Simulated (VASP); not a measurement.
Wanted: the native input for a VASP 6.6.1 run.

```yaml
Task: single point
Functional: PBE
Potentials_or_basis: VASP PAW PBE potentials, release 64 (Al, N, C)
Cutoff: 520 eV
k_mesh: 1 × 1 × 1
Occupations: fermi-dirac, width 0.01 eV
Spin: no spin polarisation
Dipole_correction: no
Further_INCAR_settings: LREAL = Auto; ALGO = Normal; EDIFF = 1e-06; NBANDS = 88
```

The structure of Al16CN16 (a cell with a defect) lies in POSCAR:

```
Al16CN16
1.0
    6.2595139128      0.0000000578      0.0000000000
   -3.1297570064      5.4208980350      0.0000000000
    0.0000000000      0.0000000000     10.0348065929
Al N C
16 16 1
Direct
    0.3543772593      0.1693846136      0.2507944145
    0.1748240129      0.3283988831      0.5136747702
    0.3449437703      0.1613660375      0.7522765718
    0.1896394428      0.3388015367      0.9933022794
    0.3518884727      0.6696803876      0.2489844444
    0.1698320949      0.8302373260      0.4976186351
    0.3436058096      0.6698498836      0.7526502643
    0.1813674519      0.8351895158      1.0024875914
    0.8649003679      0.1712839742      0.2236770256
    0.6410905260      0.3277381975      0.5066225849
    0.8457651096      0.1658810534      0.7513046869
    0.6815312296      0.3364847020      0.9979413414
    0.8464987700      0.6662186175      0.2477886002
    0.6440081832      0.7980697308      0.5078507603
    0.8481092845      0.6668388369      0.7501541583
    0.6805588681      0.8316919253      0.9966982755
    0.3166250814      0.1650643246      0.4408369619
    0.2042746671      0.3435092785      0.1772179305
    0.3485382392      0.1656098790      0.9379956890
    0.1838282381      0.3342509035      0.6994652825
    0.3141681534      0.6403013787      0.4404873724
    0.1827252865      0.8333089694      0.1915513505
    0.3476696921      0.6741200814      0.9382409607
    0.1784931323      0.8311855521      0.6874902587
    0.6406753761      0.0665385502      0.4185259286
    0.6887628522      0.3373412639      0.1846177824
    0.8479584735      0.1693897125      0.9397355117
    0.6799454788      0.3307502400      0.6908023220
    0.8269468922      0.6573749244      0.4405684722
    0.6835981455      0.8287682796      0.1829603370
    0.8491290311      0.6698197779      0.9371197414
    0.6776226758      0.8302099515      0.6919083058
   -0.1165518225      0.1669648695      0.4145561856
```

One way to write it, as run:

INCAR

```
SYSTEM = Al16CN16
PREC = Accurate
ENCUT = 520
EDIFF = 1E-6
ISMEAR = -1
SIGMA = 0.01
LREAL = Auto
LASPH = .TRUE.
NELM = 120
ALGO = Normal
ISIF = 2
LWAVE = .FALSE.
LCHARG = .FALSE.
GGA = PE
NBANDS = 88
GGA_COMPAT = .FALSE.
```

KPOINTS

```
regular mesh
0
G
  1 1 1
  0 0 0
```

Potentials or basis: VASP PAW PBE potentials, release 64 (Al, N, C).

The run is started by

```console
$ cat potpaw_PBE.64/Al/POTCAR potpaw_PBE.64/N/POTCAR potpaw_PBE.64/C/POTCAR > POTCAR
$ mpirun -np 1 vasp_gam > vasp.out
```

Results of the run:

```
Pressure      : 7.6 GPa
Largest force : 2.193 eV/Å
```

Caveat: the k points lie up to 1.16 Å⁻¹ apart, too coarse for converged energies, forces and pressures.

It took 66 s on 1 thread of Intel Xeon 8481C, on a shared host, peak memory 0.42 GiB.
